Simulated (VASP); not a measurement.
Input of a VASP 6.6.1 run:

The input INCAR:

```
SYSTEM = SiC
PREC = Accurate ; ENCUT = 600
EDIFF = 1E-7 ; ISMEAR = 0
SIGMA = 0.02 ; LREAL = .FALSE.
LASPH = .TRUE. ; NELM = 120
ALGO = Normal ; ISIF = 3
LWAVE = .FALSE. ; LCHARG = .FALSE.
GGA = PE ; IBRION = 2
NSW = 70 ; EDIFFG = -0.004
PSTRESS = 9.999999999999999e-06 ; GGA_COMPAT = .FALSE.
NELMIN = 4
```

The input KPOINTS:

```
regular mesh
0
G
  16 16 16
  0 0 0
```

The input POSCAR:

```
SiC
1.0
    0.0000000000      2.1087121035      2.1087121035
    2.1087121035      0.0000000000      2.1087121035
    2.1087121035      2.1087121035      0.0000000000
Si C
1 1
Direct
    0.0000000000      0.0000000000      0.0000000000
    0.2500000000      0.2500000000      0.2500000000
```

Potentials or basis: VASP PAW PBE potentials, release 64 (Si, C).

Command:

```sh
$ cat potpaw_PBE.64/Si/POTCAR potpaw_PBE.64/C/POTCAR > POTCAR
$ mpirun -np 1 vasp_std > vasp.out
```

Question: What does it give for the relaxed volume?

Answer: 10.50 Å³/atom.

Question: Predict the relaxed cell.

Answer: a = 3.096 Å, b = 3.096 Å, c = 3.096 Å, α = 60.00°, β = 60.00°, γ = 60.00°.

Question: Predict the space group after relaxing (to 0.1 Å).

Answer: F-43m (No. 216).

Question: Predict the band gap on the k mesh.

Answer: 1.37 eV (least direct gap 4.53 eV).

The path:
| step | energy change (eV) | largest force (eV/Å) | pressure (GPa) | volume (Å³) |
| --- | --- | --- | --- | --- |
| 1 | 0.0000 | 0.0000 | 29.72 | 18.75 |
| 2 | 0.0229 | 0.0000 | -21.13 | 23.88 |
| 3 | -0.1893 | 0.0000 | -0.55 | 21.05 |
| 4 | -0.1894 | 0.0000 | -0.06 | 21.00 |
| 5 | -0.1894 | 0.0000 | 0.41 | 20.95 |
| 6 | -0.1894 | 0.0000 | 0.40 | 20.95 |
| 7 | -0.1894 | 0.0000 | 0.36 | 20.96 |
| 8 | -0.1894 | 0.0000 | 0.36 | 20.96 |
| 9 | -0.1894 | 0.0000 | 0.36 | 20.96 |
| 10 | -0.1894 | 0.0000 | 0.36 | 20.96 |
| 11 | -0.1894 | 0.0000 | 0.36 | 20.96 |
| 12 | -0.1894 | 0.0000 | 0.35 | 20.96 |
| 13 | -0.1894 | 0.0000 | 0.33 | 20.96 |
| 14 | -0.1894 | 0.0000 | 0.30 | 20.96 |
| 15 | -0.1894 | 0.0000 | 0.24 | 20.97 |
| 16 | -0.1894 | 0.0000 | 0.13 | 20.98 |
| 17 | -0.1894 | 0.0000 | -0.11 | 21.00 |
| 18 | -0.1894 | 0.0000 | 0.00 | 20.99 |

Caveat: the cell is relaxed towards a set pressure, so the run minimises the enthalpy, not the energy. A k mesh can miss the band edges.

Cost: the PBE cell relaxation behind this (2 atoms in its input) took 1.9 min (wall time) on one MPI rank of Intel Xeon 8481C. The host was shared with other jobs, which can slow a run.
